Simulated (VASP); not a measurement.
# LiCl (Fm-3m) in VASP: further runs, part 2 of 2

VASP 6.6.1. Earlier steps stand in the parts before.

## 3. Vibrations by perturbation theory, LDA

This run uses another cell than the first one, of 16.53 Å³/atom.

Contents of INCAR:

```
ALGO     = Normal         # electronic algorithm
EDIFF    = 1E-8           # SCF threshold, eV
ENCUT    = 750            # plane-wave cutoff, eV
GGA      = CA             # functional
GGA_COMPAT= False        
IBRION   = 8              # ionic algorithm
ISIF     = 2              # what is computed and relaxed
ISMEAR   = 1              # smearing method
LASPH    = True           # aspherical terms in the spheres
LCHARG   = True           # write CHGCAR
LREAL    = False          # projectors in reciprocal space
LWAVE    = False          # write WAVECAR
NELM     = 120            # most SCF steps
NSW      = 1              # ionic steps
PREC     = Accurate       # precision mode
SIGMA    = 0.02           # smearing width, eV
```

Contents of KPOINTS:

```
k-points
0
Gamma
  6 6 6
```

Contents of POSCAR:

```
LiCl
1.0
    0.0000000000      2.5475562599      2.5475562599
    2.5475562599      0.0000000000      2.5475562599
    2.5475562599      2.5475562599      0.0000000000
Li Cl
1 1
Direct
    0.0000000000      0.0000000000      0.0000000000
    0.5000000000      0.5000000000      0.5000000000
```

Potentials or basis: VASP PAW LDA potentials, release 64 (Li_sv, Cl).

Run with:

```sh
$ cat potpaw_LDA.64/Li_sv/POTCAR potpaw_LDA.64/Cl/POTCAR > POTCAR
$ mpirun -np 1 vasp_std > vasp.out
```

OUTCAR:

```text
EDIFF = 1E-8
   ENCUT = 750
   GGA = CA
   IBRION = 8
   ISIF = 2
   ISMEAR = 1
   LASPH = True
   LREAL = False
   NELM = 120
   NSW = 1
   PREC = Accurate

 ion  position               nearest neighbor table
   1  0.000  0.000  0.000-   2 2.55   2 2.55   2 2.55   2 2.55   2 2.55   2 2.55
   2  0.500  0.500  0.500-   1 2.55   1 2.55   1 2.55   1 2.55   1 2.55   1 2.55

  LATTYP: Found a face centered cubic cell.
 ALAT       =     5.0951125198

  Lattice vectors:

 A1 = (   0.0000000000,   2.5475562599,   2.5475562599)
[... 436 lines left out ...]
  1X    -0.646675    0.000000    0.000000    0.646675    0.000000    0.000000
  1Y     0.000000   -0.646675    0.000000    0.000000    0.646675    0.000000
  1Z     0.000000    0.000000   -0.646675    0.000000    0.000000    0.646675
  2X     0.644226    0.000000    0.000000   -0.644226    0.000000    0.000000
  2Y     0.000000    0.644226    0.000000    0.000000   -0.644226    0.000000
  2Z     0.000000    0.000000    0.644226    0.000000    0.000000   -0.644226

 Eigenvectors and eigenvalues of the dynamical matrix
 ----------------------------------------------------

   1 f  =    5.194910 THz    32.640580 2PiTHz  173.283532 cm-1    21.484410 meV
             X         Y         Z           dx          dy          dz
      0.000000  0.000000  0.000000     0.000000    0.914023   -0.000000
      2.547556  2.547556  2.547556    -0.000000   -0.405663    0.000000
[... 21 lines left out ...]
   6 f/i=    0.003655 THz     0.022963 2PiTHz    0.121906 cm-1     0.015114 meV
             X         Y         Z           dx          dy          dz
      0.000000  0.000000  0.000000     0.277437   -0.160256    0.248816
      2.547556  2.547556  2.547556     0.625109   -0.361082    0.560621

--------------------------------------------------------------------------------------------------------

 ELASTIC MODULI CONTR FROM IONIC RELAXATION (kBar)
 Direction    XX          YY          ZZ          XY          YZ          ZX
 --------------------------------------------------------------------------------
 XX           0.0000      0.0000      0.0000      0.0000      0.0000      0.0000
 YY           0.0000      0.0000      0.0000      0.0000      0.0000      0.0000
 ZZ           0.0000      0.0000      0.0000      0.0000      0.0000      0.0000
 XY           0.0000      0.0000      0.0000      0.0000      0.0000      0.0000
 YZ           0.0000      0.0000      0.0000      0.0000      0.0000      0.0000
 ZX           0.0000      0.0000      0.0000      0.0000      0.0000      0.0000
 --------------------------------------------------------------------------------
```

OSZICAR:

```text
N       E                     dE             d eps       ncg     rms          rms(c)
DAV:   1     0.491288226476E+02    0.49129E+02   -0.54207E+03   288   0.134E+03
DAV:   2    -0.579141993587E+01   -0.54920E+02   -0.51912E+02   415   0.171E+02
DAV:   3    -0.808946462590E+01   -0.22980E+01   -0.22926E+01   345   0.419E+01
[... 42 lines left out ...]
RMM:   9    -0.185045434344E+00    0.31059E-06    0.22023E-05  1228   0.639E-04    0.357E-05
RMM:  10    -0.185044594496E+00    0.83985E-06    0.35289E-07  1184   0.277E-04    0.244E-05
RMM:  11    -0.185044866866E+00   -0.27237E-06    0.96856E-07  1224   0.112E-04    0.456E-06
RMM:  12    -0.185044840698E+00    0.26168E-07    0.13236E-06  1266   0.464E-05    0.395E-06
RMM:  13    -0.185044792996E+00    0.47702E-07    0.24217E-07  1195   0.195E-05    0.258E-06
RMM:  14    -0.185044794066E+00   -0.10703E-08    0.50369E-08  1083   0.795E-06    0.356E-07
 Linear response finished
```

Wall time 33 s (1 thread of Intel Xeon 8481C, shared host); peak memory 0.2 GiB.

What came out:

```yaml
Highest_phonon_frequency_at_Γ_LO-TO_splitting_left_out: 173 cm⁻¹
```

Phonon frequencies in cm⁻¹ (negative: imaginary):
| q point | frequencies |
| --- | --- |
| (0.000, 0.000, 0.000) | 0 0 0 173 173 173 |

Caveat: the cell stands under pressure or tension, which shifts response properties.

## 4. Vibrations by perturbation theory, LDA

This run uses another cell than the first one, of 17.21 Å³/atom.

Contents of INCAR:

```
SYSTEM = LiCl
  ALGO = Normal
  EDIFF = 1E-8
  ENCUT = 750
  GGA = CA
  GGA_COMPAT = .False.
  IBRION = 8
  ISIF = 2
  ISMEAR = 1
  LASPH = .True.
  LCHARG = .False.
  LREAL = .False.
  LWAVE = .False.
  NELM = 120
  NSW = 1
  PREC = Accurate
  SIGMA = 0.02
```

Contents of KPOINTS:

```
k-points
0
Gamma
  6 6 6
  0 0 0
```

Contents of POSCAR:

```
LiCl
1.0
    0.0000000000      2.5817557268      2.5817557268
    2.5817557268      0.0000000000      2.5817557268
    2.5817557268      2.5817557268      0.0000000000
Li Cl
1 1
Direct
    0.0000000000      0.0000000000      0.0000000000
    0.5000000000      0.5000000000      0.5000000000
```

Potentials or basis: VASP PAW LDA potentials, release 64 (Li_sv, Cl).

Run with:

```sh
$ cat potpaw_LDA.64/Li_sv/POTCAR potpaw_LDA.64/Cl/POTCAR > POTCAR
$ mpirun -np 1 vasp_std > vasp.out
```

OUTCAR:

```text
SYSTEM = LiCl
   EDIFF = 1E-8
   ENCUT = 750
   GGA = CA
   IBRION = 8
   ISIF = 2
   ISMEAR = 1
   LASPH = .True.
   LREAL = .False.
   NELM = 120
   NSW = 1
   PREC = Accurate

 ion  position               nearest neighbor table
   1  0.000  0.000  0.000-   2 2.58   2 2.58   2 2.58   2 2.58   2 2.58   2 2.58
   2  0.500  0.500  0.500-   1 2.58   1 2.58   1 2.58   1 2.58   1 2.58   1 2.58

  LATTYP: Found a face centered cubic cell.
 ALAT       =     5.1635114536
[... 440 lines left out ...]
               1X          1Y          1Z          2X          2Y          2Z
  1X    -0.440444    0.000000    0.000000    0.440444    0.000000    0.000000
  1Y     0.000000   -0.440444    0.000000    0.000000    0.440444    0.000000
  1Z     0.000000    0.000000   -0.440444    0.000000    0.000000    0.440444
  2X     0.452744    0.000000    0.000000   -0.452744    0.000000    0.000000
  2Y     0.000000    0.452744    0.000000    0.000000   -0.452744    0.000000
  2Z     0.000000    0.000000    0.452744    0.000000    0.000000   -0.452744

 Eigenvectors and eigenvalues of the dynamical matrix
 ----------------------------------------------------

   1 f  =    4.298533 THz    27.008481 2PiTHz  143.383636 cm-1    17.777297 meV
             X         Y         Z           dx          dy          dz
      0.000000  0.000000  0.000000     0.000000    0.911628    0.000000
      2.581756  2.581756  2.581756     0.000000   -0.411016    0.000000
[... 21 lines left out ...]
   6 f/i=    0.022182 THz     0.139371 2PiTHz    0.739897 cm-1     0.091735 meV
             X         Y         Z           dx          dy          dz
      0.000000  0.000000  0.000000     0.000000    0.000000   -0.411016
      2.581756  2.581756  2.581756     0.000000    0.000000   -0.911628

--------------------------------------------------------------------------------------------------------

 ELASTIC MODULI CONTR FROM IONIC RELAXATION (kBar)
 Direction    XX          YY          ZZ          XY          YZ          ZX
 --------------------------------------------------------------------------------
 XX           0.0000      0.0000      0.0000      0.0000      0.0000      0.0000
 YY           0.0000      0.0000      0.0000      0.0000      0.0000      0.0000
 ZZ           0.0000      0.0000      0.0000      0.0000      0.0000      0.0000
 XY           0.0000      0.0000      0.0000      0.0000      0.0000      0.0000
 YZ           0.0000      0.0000      0.0000      0.0000      0.0000      0.0000
 ZX           0.0000      0.0000      0.0000      0.0000      0.0000      0.0000
 --------------------------------------------------------------------------------
```

stdout:

```text
POSCAR found type information on POSCAR LiCl
 POSCAR found :  2 types and       2 ions
 scaLAPACK will be used
 LDA part: xc-table for (Slater(with rela. corr.)+CA(PZ))
 , standard interpolation
 POSCAR, INCAR and KPOINTS ok, starting setup
 FFT: planning ... GRIDC
 FFT: planning ... GRID_SOFT
 FFT: planning ... GRID
 WAVECAR not read
 entering main loop
 Linear response reoptimize wavefunctions to high precision
 Linear response DOF=           2
 Linear response progress:
 first order change of Fermi-energy   0.77666E-05
 force on displaced ion       1 direction 1 :  -0.440   0.000   0.000
 Linear response progress:
 first order change of Fermi-energy   0.14777E-02
 force on displaced ion       2 direction 1 :  -0.453   0.000   0.000
 Linear response finished
```

Run time: 60 s. Hardware: 1 thread of Intel Xeon 8481C, shared host; peak memory 0.22 GiB.

What came out:

| Quantity | Value |
| --- | --- |
| Highest phonon frequency at Γ, LO-TO splitting left out | 143 cm⁻¹ |

Phonon frequencies in cm⁻¹ (negative: imaginary):
| q point | frequencies |
| --- | --- |
| (0.000, 0.000, 0.000) | -1 -1 -1 143 143 143 |

Caveat: the cell stands under pressure or tension, which shifts response properties.
